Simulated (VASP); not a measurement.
# CoO (R-3m) in VASP: further runs

The runs below take CoO through single point, relaxation of cell and atoms, with PBE+U.

All numbers are computed with VASP 6.6.1; they aren't measurements. Logs are shortened: lines on timing, memory, paths and dates and some standing lists are left out, and cuts for length are marked.

## 1. The cell of the first run

Symmetry: R-3m, No. 166, trigonal system. The conventional cell has a = 3.074 Å, b = 3.074 Å, c = 7.419 Å, α = 90.00°, β = 90.00°, γ = 120.00°. Within 2.9 Å of Co (site symmetry -3m) lie 6 O at 2.16 Å. Within 2.9 Å of O (site symmetry -3m) lie 6 Co at 2.16 Å.

## 2. Single point, PBE+U, collinear spin, ferromagnetic start

File INCAR:

```
SYSTEM = CoO
PREC = Accurate
ENCUT = 600
EDIFF = 1E-6
ISMEAR = 0
SIGMA = 0.02
LREAL = .FALSE.
LASPH = .TRUE.
NELM = 200
ALGO = Normal
ISIF = 2
LWAVE = .FALSE.
LCHARG = .FALSE.
ISPIN = 2
MAGMOM = 2.88 0.24
LORBIT = 11
LMAXMIX = 4
LDAU = .TRUE.
LDAUTYPE = 2
LDAUL = 2 -1
LDAUU = 3.32 0
LDAUJ = 0 0
LDAUPRINT = 1
GGA = PE
NBANDS = 18
GGA_COMPAT = .FALSE.
```

File KPOINTS:

```
regular mesh
0
G
  12 12 12
  0 0 0
```

File POSCAR:

```
CoO
1.0
    1.5368339247      0.8872914801      2.4730587386
   -1.5368339247      0.8872914801      2.4730587386
    0.0000000000     -1.7745829602      2.4730587386
Co O
1 1
Direct
    0.0000000000      0.0000000000      0.0000000000
    0.5000000000      0.5000000000      0.5000000000
```

Potentials or basis: VASP PAW PBE potentials, release 64 (Co, O).

Launch:

```console
$ cat potpaw_PBE.64/Co/POTCAR potpaw_PBE.64/O/POTCAR > POTCAR
$ mpirun -np 1 vasp_std > vasp.out
```

OUTCAR:

```text
SYSTEM = CoO
   PREC = Accurate
   ENCUT = 600
   EDIFF = 1E-6
   ISMEAR = 0
   LREAL = .FALSE.
   LASPH = .TRUE.
   NELM = 200
   ISIF = 2
   ISPIN = 2
   LORBIT = 11
   GGA = PE

 ion  position               nearest neighbor table
   1  0.000  0.000  0.000-   2 2.16   2 2.16   2 2.16   2 2.16   2 2.16   2 2.16
   2  0.500  0.500  0.500-   1 2.16   1 2.16   1 2.16   1 2.16   1 2.16   1 2.16

  LATTYP: Found a trigonal (rhomboedric) cell.
 ALAT       =     3.0438732246
 COS(alpha) =     0.4901637015

  Lattice vectors:

 A1 = (   1.5368339247,   0.8872914801,   2.4730587386)
 A2 = (  -1.5368339247,   0.8872914801,   2.4730587386)
 A3 = (   0.0000000000,  -1.7745829602,   2.4730587386)

Analysis of symmetry for initial positions (statically):
=====================================================================
 Subroutine PRICEL returns:
 Original cell was already a primitive cell.

 Routine SETGRP: Setting up the symmetry group for a
 trigonal (rhombohedral) supercell.

 Subroutine GETGRP returns: Found 12 space group operations
 (whereof 12 operations were pure point group operations)
 out of a pool of 12 trial point group operations.

The static configuration has the point symmetry D_3d.

Analysis of symmetry for dynamics (positions and initial velocities):
=====================================================================
 Subroutine PRICEL returns:
 Original cell was already a primitive cell.

 Routine SETGRP: Setting up the symmetry group for a
 trigonal (rhombohedral) supercell.

 Subroutine GETGRP returns: Found 12 space group operations
 (whereof 12 operations were pure point group operations)
 out of a pool of 12 trial point group operations.

The dynamic configuration has the point symmetry D_3d.

Analysis of structural, dynamic, and magnetic symmetry:
=====================================================================
 Subroutine PRICEL returns:
 Original cell was already a primitive cell.

 Routine SETGRP: Setting up the symmetry group for a
 trigonal (rhombohedral) supercell.

 Subroutine GETGRP returns: Found 12 space group operations
 (whereof 12 operations were pure point group operations)
 out of a pool of 12 trial point group operations.

The overall configuration has the point symmetry D_3d.
[... 166 lines left out ...]
  o =  0.5126  v =  0.0000  0.0000  0.0000  0.0000  0.0000  0.9434  0.0000  0.0000  0.3317  0.0000      0.0000  0.0000  0.0000  0.0000  0.0000  0.0000  0.0000  0.0000  0.0000  0.0000
  o =  0.9577  v =  0.0000  0.0000  0.0000  0.0000  0.0000 -0.0000  0.0000 -1.0000 -0.0000  0.0000      0.0000  0.0000  0.0000  0.0000  0.0000  0.0000  0.0000  0.0000  0.0000  0.0000
  o =  0.9657  v =  0.0000 -0.0000 -1.0000  0.0000 -0.0000  0.0000  0.0000  0.0000  0.0000  0.0000      0.0000  0.0000  0.0000  0.0000  0.0000  0.0000  0.0000  0.0000  0.0000  0.0000
  o =  0.9679  v =  0.0000  0.5816 -0.0000 -0.0000  0.8135  0.0000  0.0000  0.0000  0.0000  0.0000      0.0000  0.0000  0.0000  0.0000  0.0000  0.0000  0.0000  0.0000  0.0000  0.0000
  o =  0.9679  v = -0.8135 -0.0000 -0.0000 -0.5816  0.0000  0.0000  0.0000  0.0000  0.0000  0.0000      0.0000  0.0000  0.0000  0.0000  0.0000  0.0000  0.0000  0.0000  0.0000  0.0000
  o =  1.0065  v =  0.0000  0.8135  0.0000 -0.0000 -0.5816  0.0000  0.0000  0.0000  0.0000  0.0000      0.0000  0.0000  0.0000  0.0000  0.0000  0.0000  0.0000  0.0000  0.0000  0.0000
  o =  1.0065  v =  0.5816 -0.0000 -0.0000 -0.8135  0.0000  0.0000  0.0000  0.0000  0.0000  0.0000      0.0000  0.0000  0.0000  0.0000  0.0000  0.0000  0.0000  0.0000  0.0000  0.0000

 number of electron      15.0000001 magnetization       2.9999414

 Free energy of the ion-electron system (eV)
  ---------------------------------------------------
  ext. energy  EPLUGINS =         0.00000000
  ---------------------------------------------------
  free energy    TOTEN  =       -11.47011184 eV

  energy without entropy =      -11.46978847  energy(sigma->0) =      -11.46995016

 E-fermi :   7.0991     XC(G=0): -12.1187

 val. band max:        7.0986349133   @ k =   0.3333   0.0833   0.0833
 cond. band min:       7.0994572155   @ k =  -0.1667   0.1667   0.0000
 fundamental gap:      0.0008223023
 Fermi energy:         7.0991281525

 spin component 1

 k-point     1 :       0.0000    0.0000    0.0000
  band No.  band energies     occupation
      1     -12.3373      1.00000
      2       2.2237      1.00000
      3       2.2237      1.00000
      4       2.4607      1.00000
      5       2.4607      1.00000
      6       3.1613      1.00000
[... 1001 lines left out ...]
     17      34.7170      0.00000
     18      36.2171      0.00000

 [... further k-points ...]

------------------------ aborting loop because EDIFF is reached ----------------------------------------

  FORCE on cell =-STRESS in cart. coord.  units (eV):
  Direction    XX          YY          ZZ          XY          YZ          ZX
  --------------------------------------------------------------------------------------
  -------------------------------------------------------------------------------------
  Total       -0.9401588     -0.9401588     -1.0100130      0.0000000     -0.0000000      0.0000000
  in kB      -74.4445421    -74.4445421    -79.9758006      0.0000000     -0.0000000      0.0000000
  external PRESSURE =     -76.2882950 kB  Pullay stress =       0.0000000 kB

 VOLUME and BASIS-vectors are now :
 -----------------------------------------------------------------------------
  energy-cutoff  :      600.00
  volume of cell :       20.23
      direct lattice vectors                 reciprocal lattice vectors
     1.536833925  0.887291480  2.473058739     0.325344198  0.187837560  0.134785854
    -1.536833925  0.887291480  2.473058739    -0.325344198  0.187837560  0.134785854
     0.000000000 -1.774582960  2.473058739     0.000000000 -0.375675120  0.134785854

 POSITION                                       TOTAL-FORCE (eV/Angst)
 -----------------------------------------------------------------------------------
      0.00000      0.00000      0.00000         0.000000     -0.000000      0.000000
      0.00000      0.00000      3.70959         0.000000      0.000000     -0.000000
 -----------------------------------------------------------------------------------
    total drift:                               -0.000000      0.000000     -0.000000

  FREE ENERGIE OF THE ION-ELECTRON SYSTEM (eV)
  ---------------------------------------------------
  free  energy   TOTEN  =       -11.4701118447 eV

  energy  without entropy=      -11.4697884676  energy(sigma->0) =      -11.46995016

 total charge

# of ion       s       p       d       tot
------------------------------------------
    1        0.286   0.333   7.113   7.731
    2        1.550   3.425   0.000   4.975
--------------------------------------------------
tot          1.836   3.758   7.113  12.706

 magnetization (x)

# of ion       s       p       d       tot
------------------------------------------
    1        0.020   0.016   2.692   2.729
    2        0.021   0.225   0.000   0.247
--------------------------------------------------
tot          0.042   0.242   2.692   2.976
```

OSZICAR:

```text
N       E                     dE             d eps       ncg     rms          rms(c)
DAV:   1     0.906485525020E+02    0.90649E+02   -0.74663E+03 13994   0.107E+03
DAV:   2    -0.717804541627E+01   -0.97827E+02   -0.83772E+02 14274   0.238E+02
DAV:   3    -0.133027863780E+02   -0.61247E+01   -0.60074E+01 15724   0.632E+01
[... 11 lines left out ...]
DAV:  15    -0.114700866784E+02   -0.58572E-03   -0.36410E-03 16392   0.535E-01    0.406E-02
DAV:  16    -0.114701078534E+02   -0.21175E-04   -0.12267E-04 16078   0.122E-01    0.254E-02
DAV:  17    -0.114701100844E+02   -0.22311E-05   -0.25096E-05 19744   0.782E-02    0.117E-02
DAV:  18    -0.114701116619E+02   -0.15774E-05   -0.12125E-05 15344   0.245E-02    0.568E-03
DAV:  19    -0.114701118447E+02   -0.18285E-06   -0.14437E-06  8918   0.117E-02
   1 F= -.11470112E+02 E0= -.11469950E+02  d E =-.323377E-03  mag=     3.0000
```

Wall time 2.6 min (1 thread of Oxide Virtual Turin-like, shared host); peak memory 0.22 GiB.

Results:

* Free energy: -11.4701 eV
* Pressure: -7.6 GPa
* Band gap on the k mesh: zero (filled and empty bands overlap)
* Net moment: 3.00 μB per cell
* Site moments: Co +2.73; O +0.25 μB
* Valence electrons inside the program's atomic spheres: Co 7.73; O 4.97

Eigenvalues of the final occupation matrices:
```
    site  spin  trace               eigenvalues
site 1 d     1   4.91  0.97 0.97 0.97 1.01 1.01
site 1 d     2   2.22  0.12 0.12 0.51 0.51 0.96
```

Caveat: the cell stands under tension; a cell with one magnetic atom can't hold antiferromagnetic order, which such compounds often take.

## 3. Relaxation of cell and atoms, PBE+U, collinear spin, ferromagnetic start

File INCAR:

```
ALGO = Normal
EDIFF = 1E-7
EDIFFG = -0.005
ENCUT = 600
GGA = PE
GGA_COMPAT = False
IBRION = 2
ISIF = 3
ISMEAR = 0
ISPIN = 2
LASPH = True
LCHARG = False
LDAU = True
LDAUJ = 0 0
LDAUL = 2 -1
LDAUPRINT = 1
LDAUTYPE = 2
LDAUU = 3.32 0
LMAXMIX = 4
LORBIT = 11
LREAL = False
LWAVE = False
MAGMOM = 2.88 0.24
NELM = 200
NELMIN = 4
NSW = 100
PREC = Accurate
SIGMA = 0.02
```

File KPOINTS:

```
k-points
0
Gamma
  12 12 12
```

POSCAR is that of step 2.

Potentials or basis: VASP PAW PBE potentials, release 64 (Co, O).

Launch:

```console
$ cat potpaw_PBE.64/Co/POTCAR potpaw_PBE.64/O/POTCAR > POTCAR
$ mpirun -np 1 vasp_std > vasp.out
```

Wall time 6.2 min (1 thread of Oxide Virtual Turin-like, shared host); peak memory 0.2 GiB.

The run converged. Its results:

| Property | Result |
| --- | --- |
| Free energy | -11.4938 eV |
| Relaxed volume | 9.65 Å³/atom |
| Relaxed cell | a = 2.983 Å, b = 2.983 Å, c = 2.983 Å, α = 61.25°, β = 61.25°, γ = 61.25° |
| Space group after relaxing (to 0.1 Å) | Fm-3m (No. 225) |
| Energy gained by relaxing | 11.8 meV/atom |
| Ionic steps | 6 |
| Pressure after relaxing | 0.0 GPa |
| Band gap on the k mesh | zero (filled and empty bands overlap) |
| Net moment | 3.00 μB per cell |
| Site moments | Co +2.73; O +0.25 μB |
| Valence electrons inside the program's atomic spheres | Co 7.80; O 5.00 |

Step by step:
| step | energy change (eV) | largest force (eV/Å) | pressure (GPa) | volume (Å³) |
| --- | --- | --- | --- | --- |
| 1 | 0.0000 | 0.0000 | -7.63 | 20.23 |
| 2 | -0.0172 | 0.0000 | 4.47 | 18.86 |
| 3 | -0.0232 | 0.0000 | 0.01 | 19.30 |
| 4 | -0.0234 | 0.0000 | 0.01 | 19.30 |
| 5 | -0.0237 | 0.0000 | 0.01 | 19.30 |
| 6 | -0.0237 | 0.0000 | 0.00 | 19.30 |

Final structure:
```
CELL_PARAMETERS angstrom
1.51962 0.87735 2.41213
-1.51962 0.87735 2.41213
0.00000 -1.75470 2.41213
ATOMIC_POSITIONS crystal
Co 0.00000 0.00000 0.00000
O 0.50000 0.50000 0.50000
```

Levels at points of the mesh, in eV from the Fermi level:
Spin up:
| k point | band 5 | band 6 | band 7 | band 8 | band 9 | band 10 | band 11 | band 12 | band 13 |
| --- | --- | --- | --- | --- | --- | --- | --- | --- | --- |
| (0.00, 0.00, 0.00) | -4.70 | -3.95 | -2.79 | -2.79 | -2.58 | 1.27 | 17.10 | 17.11 | 17.11 |
| (0.50, 0.00, 0.00) | -4.07 | -3.50 | -3.04 | -0.46 | -0.43 | 5.36 | 9.49 | 13.57 | 14.03 |
| (0.50, 0.50, 0.00) | -4.07 | -3.97 | -3.84 | -3.80 | -3.26 | 6.03 | 10.15 | 11.12 | 15.78 |
| (0.50, 0.50, 0.50) | -4.05 | -4.05 | -2.46 | -0.44 | -0.44 | 5.18 | 9.92 | 13.20 | 13.20 |
Spin down:
```tsv
k point	band 4	band 5	band 6	band 7	band 8	band 9
(0.00, 0.00, 0.00)	-2.29	-2.11	-0.91	-0.91	1.50	1.50
(0.50, 0.00, 0.00)	-3.96	-1.44	-0.03	0.55	3.79	3.92
(0.50, 0.50, 0.00)	-3.39	-2.81	-0.52	0.26	2.10	2.36
(0.50, 0.50, 0.50)	-4.27	-1.03	0.43	0.43	3.84	3.84
```

Eigenvalues of the final occupation matrices:
| site | spin | trace | eigenvalues |
| --- | --- | --- | --- |
| site 1 d | 1 | 4.93 | 0.97 0.97 0.97 1.01 1.01 |
| site 1 d | 2 | 2.24 | 0.13 0.13 0.51 0.51 0.96 |

Caveat: a cell with one magnetic atom can't hold antiferromagnetic order, which such compounds often take.
